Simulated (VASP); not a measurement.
TiO2, 6 atoms in the cell. The typed cell holds 6 atoms: a = 3.817 Å, b = 3.817 Å, c = 5.585 Å, α = 109.98°, β = 109.98°, γ = 90.00°. 

```yaml
Program: VASP 6.6.1
Task: single point
Functional: PBE
Potentials_or_basis: VASP PAW PBE potentials, release 64 (Ti_sv, O)
Cutoff: 520 eV
k_mesh: 6 × 6 × 6
Occupations: gaussian, width 0.02 eV
Spin: no spin polarisation
Hubbard_terms: Ti d U = 4.0 eV
Dipole_correction: no
Further_INCAR_settings: ALGO = Normal; EDIFF = 1e-06; NBANDS = 33
```

Potentials or basis: VASP PAW PBE potentials, release 64 (Ti_sv, O).

Command:

```sh
$ cat potpaw_PBE.64/Ti_sv/POTCAR potpaw_PBE.64/O/POTCAR > POTCAR
$ mpirun -np 1 vasp_std > vasp.out
```

Hardware: 1 thread of Intel(R) Xeon(R) Platinum 8259CL CPU @ 2.50GHz (Skylake/Cascade Lake), with other jobs on the host.

Q: Estimate the wall time of this run.

A: Run time: 2.7 min on 1 thread of Intel(R) Xeon(R) Platinum 8259CL CPU @ 2.50GHz (Skylake/Cascade Lake), with other jobs on the host, peak memory 0.25 GiB. Counts: scf iterations 16, k points 68.
